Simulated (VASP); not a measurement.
# Li3H2 (I4/mmm) in VASP: single point with PBE

Aim: the single point of Li3H2 with PBE.

All numbers are computed with VASP 6.6.1; they aren't measurements. Logs are shortened: lines on timing, memory, paths and dates and some standing lists are left out, and cuts for length are marked.

## (1) The cell of the first run

Symmetry: I4/mmm, No. 139, tetragonal system. The conventional cell has a = 3.646 Å, b = 3.646 Å, c = 9.468 Å, α = 90.00°, β = 90.00°, γ = 90.00°. Li (site symmetry -4m2) has 4 H at 1.90 Å and 4 Li at 2.58 Å within 2.6 Å. Within 2.4 Å of Li (site symmetry 4/mmm) lie 2 H at 1.83 Å. Within 2.4 Å of H (site symmetry 4mm) lie 5 Li at 1.83 to 1.90 Å.

The cell was generated, and may not be a known phase.

## (2) Single point, PBE

The input, INCAR:

```
SYSTEM = Li3H2
ALGO = Normal
EDIFF = 1E-6
ENCUT = 750
GGA = PE
GGA_COMPAT = .False.
ISIF = 2
ISMEAR = 0
LASPH = .True.
LCHARG = .False.
LREAL = .False.
LWAVE = .False.
NBANDS = 14
NELM = 120
PREC = Accurate
SIGMA = 0.1
```

The input, KPOINTS:

```
k-points
0
Gamma
  6 6 6
  0 0 0
```

The input, POSCAR:

```
Li3H2
1.0
   -1.8231137991      1.8231137991      4.7338299860
    1.8231137991     -1.8231137991      4.7338299860
    1.8231137991      1.8231137991     -4.7338299860
Li H
3 2
Direct
    0.2500000000      0.7500000000      0.5000000000
    0.7500000000      0.2500000000      0.5000000000
    0.5000000000      0.5000000000      0.0000000000
    0.3061968203      0.3061968203      0.0000000000
    0.6938031797      0.6938031797      0.0000000000
```

Potentials or basis: VASP PAW PBE potentials, release 64 (Li_sv, H).

Run with:

```console
> cat potpaw_PBE.64/Li_sv/POTCAR potpaw_PBE.64/H/POTCAR > POTCAR
> mpirun -np 1 vasp_std > vasp.out
```

OUTCAR:

```text
SYSTEM = Li3H2
   EDIFF = 1E-6
   ENCUT = 750
   GGA = PE
   ISIF = 2
   ISMEAR = 0
   LASPH = .True.
   LREAL = .False.
   NELM = 120
   PREC = Accurate

 ion  position               nearest neighbor table
   1  0.250  0.750  0.500-   2 2.58   2 2.58   2 2.58   2 2.58
   2  0.750  0.250  0.500-   1 2.58   1 2.58   1 2.58   1 2.58
   3  0.500  0.500  0.000-
   4  0.306  0.306  0.000-
   5  0.694  0.694  0.000-

  LATTYP: Found a body centered tetragonal cell.
 ALAT       =     3.6462275982
 C/A-ratio  =     2.5965630825

  Lattice vectors:

 A1 = (  -1.8231137991,   1.8231137991,   4.7338299860)
 A2 = (   1.8231137991,  -1.8231137991,   4.7338299860)
 A3 = (   1.8231137991,   1.8231137991,  -4.7338299860)

Analysis of symmetry for initial positions (statically):
=====================================================================
 Subroutine PRICEL returns:
 Original cell was already a primitive cell.

 Routine SETGRP: Setting up the symmetry group for a
 body centered tetragonal supercell.

 Subroutine GETGRP returns: Found 16 space group operations
 (whereof 16 operations were pure point group operations)
 out of a pool of 16 trial point group operations.

The static configuration has the point symmetry D_4h.

Analysis of symmetry for dynamics (positions and initial velocities):
=====================================================================
 Subroutine PRICEL returns:
 Original cell was already a primitive cell.

 Routine SETGRP: Setting up the symmetry group for a
 body centered tetragonal supercell.

 Subroutine GETGRP returns: Found 16 space group operations
 (whereof 16 operations were pure point group operations)
 out of a pool of 16 trial point group operations.

The dynamic configuration has the point symmetry D_4h.

 Subroutine INISYM returns: Found 16 space group operations
 (whereof 16 operations are pure point group operations),
 and found     1 'primitive' translations

----------------------------------------------------------------------------------------

                                     Primitive cell

  volume of cell :      62.9362

  direct lattice vectors                    reciprocal lattice vectors
    -1.823113799  1.823113799  4.733829986     0.000000000  0.274256056  0.105622720
     1.823113799 -1.823113799  4.733829986     0.274256056  0.000000000  0.105622720
     1.823113799  1.823113799 -4.733829986     0.274256056  0.274256056  0.000000000

  length of vectors
     5.390420594  5.390420594  5.390420594     0.293892060  0.293892060  0.387856634

  position of ions in fractional coordinates (direct lattice)
     0.250000000  0.750000000  0.500000000
     0.750000000  0.250000000  0.500000000
     0.500000000  0.500000000  0.000000000
     0.306196820  0.306196820  0.000000000
     0.693803180  0.693803180  0.000000000

  ion indices of the primitive-cell ions
   primitive index   ion index
                 1           1
                 2           2
                 3           3
                 4           4
                 5           5

----------------------------------------------------------------------------------------

 KPOINTS: k-points

Automatic generation of k-mesh.
 Grid dimensions read from file:
 generate k-points for:    6    6    6

 Generating k-lattice:

  Cartesian coordinates                     Fractional coordinates (reciprocal lattice)
     0.000000000  0.045709343  0.017603787     0.166666667 -0.000000000  0.000000000
     0.045709343  0.000000000  0.017603787    -0.000000000  0.166666667  0.000000000
     0.045709343  0.045709343  0.000000000     0.000000000  0.000000000  0.166666667

  Length of vectors
     0.048982010  0.048982010  0.064642772

  Shift w.r.t. Gamma in fractional coordinates (k-lattice)
     0.000000000  0.000000000  0.000000000

 Subroutine IBZKPT returns following result:
 ===========================================

 Found     30 irreducible k-points:

 Following reciprocal coordinates:
            Coordinates               Weight
  0.000000  0.000000  0.000000      1.000000
  0.166667  0.000000  0.000000      8.000000
  0.333333  0.000000 -0.000000      8.000000
  0.500000  0.000000 -0.000000      4.000000
  0.166667  0.166667 -0.000000      8.000000
  0.333333  0.166667 -0.000000     16.000000
[... 16 lines left out ...]
 -0.333333 -0.333333  0.166667      8.000000
 -0.166667 -0.333333  0.166667      8.000000
 [... further k-points ...]
   k-points           NKPTS =     30   k-points in BZ     NKDIM =     30   number of bands    NBANDS=     14
   number of dos      NEDOS =    301   number of ions     NIONS =      5
   total plane-waves  NPLWV = 110592
   dimension x,y,z NGX =    48 NGY =   48 NGZ =   48
   dimension x,y,z NGXF=    96 NGYF=   96 NGZF=   96
   ions per type =               3   2
   NGX,Y,Z   is equivalent  to a cutoff of  14.80, 14.80, 14.80 a.u.
   NGXF,Y,Z  is equivalent  to a cutoff of  29.61, 29.61, 29.61 a.u.
 SYSTEM =  Li3H2
   PREC   = accura    normal or accurate (medium, high low for compatibility)
   ISTART =      0    job   : 0-new  1-cont  2-samecut
   ICHARG =      2    charge: 1-file 2-atom 10-const
   ISPIN  =      1    spin polarized calculation?
   LNONCOLLINEAR =      F non collinear calculations
   LSORBIT =      F    spin-orbit coupling
   LASPH  =      T    aspherical Exc in radial PAW
   ENCUT  =  750.0 eV  55.12 Ry    7.42 a.u.  12.04 12.04 12.04*2*pi/ulx,y,z
   NELM   =    120;   NELMIN=  2; NELMDL= -5     # of ELM steps
   EDIFF  = 0.1E-05   stopping-criterion for ELM
   LREAL  =      F    real-space projection
   EDIFFG = 0.1E-04   stopping-criterion for IOM
   NSW    =      0    number of steps for IOM
   IBRION =     -1    ionic relax: 0-MD 1-quasi-New 2-CG
   NFREE  =      0    steps in history (QN), initial steepest desc. (CG)
   ISIF   =      2    stress and relaxation
   ISYM   =      2    0-nonsym 1-usesym 2-fastsym
   POTIM  = 0.5000    time-step for ionic-motion
   TEBEG  =    0.0;   TEEND  =   0.0 temperature during run
   PSTRESS=    0.0 pullay stress
   NELECT =      11.0000    total number of electrons
   NUPDOWN=      -1.0000    fix difference up-down
   EMIN   =  10.00;   EMAX   =-10.00  energy-range for DOS
   EFERMI =   0.00;   METHOD = LEGACY
   ISMEAR =     0;   SIGMA  =   0.10  broadening in eV -4-tet -1-fermi 0-gaus
   EFERMI_NEDOS =   21; number of points for ismear=-14 and -15
   IALGO  =     38    algorithm
   IMIX   =      4    mixing-type and parameters
     AMIX     =   0.40;   BMIX     =  1.00
     AMIX_MAG =   1.60;   BMIX_MAG =  1.00
  volume/ion in A,a.u.               =      12.59        84.94
  Fermi-wavevector in a.u.,A,eV,Ry     =   0.915319  1.729701 11.399074  0.837808
  Thomas-Fermi vector in A             =   2.040046
   LORBIT       =      0    0 simple, 1 ext, 2 COOP (PROOUT), +10 PAW based schemes
   GGA     = PE    functional components
   LHFCALC =     F    Hartree Fock is set to
   AEXX    =    0.0000 exact exchange contribution
   IVDW    =     0    specifies the selected vdW correction
   LEPSILON=     F    determine dielectric tensor
   LRPA    =     F    only Hartree local field effects (RPA)
 non-spin polarized calculation
 Gauss-broadening in eV      SIGMA  =   0.10
  energy-cutoff  :      750.00
  volume of cell :       62.94
 maximum number of plane-waves:      2972
   NGX = 25   NGY = 25   NGZ = 25

 number of electron      11.0000003 magnetization

 Free energy of the ion-electron system (eV)
  ---------------------------------------------------
  ext. energy  EPLUGINS =         0.00000000
  ---------------------------------------------------
  free energy    TOTEN  =       -13.65024282 eV

  energy without entropy =      -13.63959687  energy(sigma->0) =      -13.64491984

 E-fermi :   0.9741     XC(G=0):  -7.2868

 val. band max:        0.9523398794   @ k =   0.5000   0.1667  -0.0000
 cond. band min:       0.9995806141   @ k =   0.3333   0.0000  -0.0000
 fundamental gap:      0.0472407346
 Fermi energy:         0.9741330883

 k-point     1 :       0.0000    0.0000    0.0000
  band No.  band energies     occupation
      1     -45.8356      2.00000
      2     -45.5712      2.00000
      3     -45.4949      2.00000
      4      -5.3611      2.00000
      5      -2.3206      2.00000
      6       2.4069      0.00000
      7       3.6315      0.00000
      8       5.0422      0.00000
      9       5.0422      0.00000
     10       7.6358      0.00000
     11       7.6358      0.00000
     12       8.3974      0.00000
     13       9.6751      0.00000
     14      12.8924      0.00000

 k-point     2 :       0.1667    0.0000    0.0000
  band No.  band energies     occupation
      1     -45.8353      2.00000
      2     -45.5659      2.00000
      3     -45.4998      2.00000
      4      -5.1764      2.00000
      5      -2.5056      2.00000
      6       1.8906      0.00000
      7       3.3998      0.00000
      8       5.2809      0.00000
      9       5.4146      0.00000
     10       6.6611      0.00000
     11       8.0022      0.00000
     12       9.3973      0.00000
     13      11.4140      0.00000
     14      12.3561      0.00000

 k-point     3 :       0.3333    0.0000   -0.0000
  band No.  band energies     occupation
      1     -45.8347      2.00000
      2     -45.5516      2.00000
      3     -45.5134      2.00000
      4      -4.6462      2.00000
      5      -3.0592      2.00000
      6       0.9996      0.71894
      7       3.3919      0.00000
      8       4.7821      0.00000
      9       6.0187      0.00000
     10       8.0114      0.00000
     11       8.5730      0.00000
     12       9.7959      0.00000
     13      10.4198      0.00000
     14      11.4821      0.00000

 k-point     4 :       0.5000    0.0000   -0.0000
  band No.  band energies     occupation
      1     -45.8345      2.00000
      2     -45.5323      2.00000
      3     -45.5322      2.00000
      4      -3.8742      2.00000
      5      -3.8598      2.00000
      6       0.7091      1.99982
      7       2.8566      0.00000
      8       5.9012      0.00000
      9       7.0173      0.00000
     10       7.2278      0.00000
     11       7.6284      0.00000
     12      10.2114      0.00000
     13      10.8443      0.00000
     14      11.9788      0.00000

 k-point     5 :       0.1667    0.1667   -0.0000
  band No.  band energies     occupation
      1     -45.8350      2.00000
      2     -45.5613      2.00000
      3     -45.5040      2.00000
      4      -4.9813      2.00000
      5      -2.6827      2.00000
      6       1.2502      0.00009
      7       4.2668      0.00000
      8       4.2677      0.00000
      9       6.0024      0.00000
     10       6.6658      0.00000
     11       8.1065      0.00000
[... 276 lines left out ...]
 k-point    22 :      -0.1667    0.5000    0.1667
  band No.  band energies     occupation
      1     -45.8346      2.00000
      2     -45.5517      2.00000
      3     -45.5134      2.00000
      4      -4.5572      2.00000
      5      -3.0928      2.00000
      6       0.1901      2.00000
      7       4.2242      0.00000
      8       5.6798      0.00000
      9       5.9434      0.00000
     10       7.5294      0.00000
     11       9.3808      0.00000
     12       9.6615      0.00000
     13      10.8641      0.00000
     14      11.1853      0.00000

 k-point    23 :      -0.3333   -0.3333    0.1667
  band No.  band energies     occupation
      1     -45.8348      2.00000
      2     -45.5615      2.00000
      3     -45.5041      2.00000
      4      -4.8700      2.00000
      5      -2.7980      2.00000
      6       0.4623      2.00000
      7       3.8270      0.00000
      8       6.1377      0.00000
      9       6.8428      0.00000
     10       7.2789      0.00000
     11       8.3306      0.00000
     12      10.2427      0.00000
     13      10.5325      0.00000
     14      11.0397      0.00000

 k-point    24 :      -0.1667   -0.3333    0.1667
  band No.  band energies     occupation
      1     -45.8351      2.00000
      2     -45.5661      2.00000
      3     -45.4999      2.00000
      4      -5.0768      2.00000
      5      -2.6587      2.00000
      6       0.9378      1.39215
      7       4.9200      0.00000
      8       4.9421      0.00000
      9       5.5616      0.00000
     10       7.3503      0.00000
     11       8.9703      0.00000
     12       9.3253      0.00000
     13      11.2894      0.00000
     14      11.8499      0.00000

 [... further k-points ...]

------------------------ aborting loop because EDIFF is reached ----------------------------------------

  FORCE on cell =-STRESS in cart. coord.  units (eV):
  Direction    XX          YY          ZZ          XY          YZ          ZX
  --------------------------------------------------------------------------------------
  -------------------------------------------------------------------------------------
  Total       -0.0421121     -0.0421121      0.0606296      0.0000000      0.0000000      0.0000000
  in kB       -1.0720547     -1.0720547      1.5434598      0.0000000      0.0000000      0.0000000
  external PRESSURE =      -0.2002165 kB  Pullay stress =       0.0000000 kB

 VOLUME and BASIS-vectors are now :
 -----------------------------------------------------------------------------
  energy-cutoff  :      750.00
  volume of cell :       62.94
      direct lattice vectors                 reciprocal lattice vectors
    -1.823113799  1.823113799  4.733829986     0.000000000  0.274256056  0.105622720
     1.823113799 -1.823113799  4.733829986     0.274256056  0.000000000  0.105622720
     1.823113799  1.823113799 -4.733829986     0.274256056  0.274256056  0.000000000

 POSITION                                       TOTAL-FORCE (eV/Angst)
 -----------------------------------------------------------------------------------
      1.82311     -0.00000      2.36691        -0.000000     -0.000000      0.000000
     -0.00000      1.82311      2.36691        -0.000000     -0.000000     -0.000000
      0.00000      0.00000      4.73383        -0.000000     -0.000000      0.000000
      0.00000      0.00000      2.89897        -0.000000     -0.000000      0.004487
      0.00000      0.00000      6.56869         0.000000      0.000000     -0.004487
 -----------------------------------------------------------------------------------
    total drift:                                0.000000     -0.000000      0.000000

  FREE ENERGIE OF THE ION-ELECTRON SYSTEM (eV)
  ---------------------------------------------------
  free  energy   TOTEN  =       -13.6502428154 eV

  energy  without entropy=      -13.6395968700  energy(sigma->0) =      -13.64491984
```

It took 2.1 min on 1 thread of Intel Xeon 8481C, shared host; peak memory 0.3 GiB.

Results:

| Quantity | Value |
| --- | --- |
| Free energy | -13.6502 eV |
| Pressure | 0.0 GPa |
| Largest force | 0.004 eV/Å |
| Band gap on the k mesh | zero (an odd number of electrons rules out a gap without spin polarisation) |

Forces on the atoms (eV/Å):
```
Li   0.000  0.000  0.000
Li   0.000  0.000  0.000
Li   0.000  0.000  0.000
H    0.000  0.000  0.004
H    0.000  0.000 -0.004
```

Stress tensor (GPa, compression positive):
```
-0.11  0.00  0.00
 0.00 -0.11  0.00
 0.00  0.00  0.15
```

The gap in the log of VASP goes by the Fermi energy; the results here count the filled bands.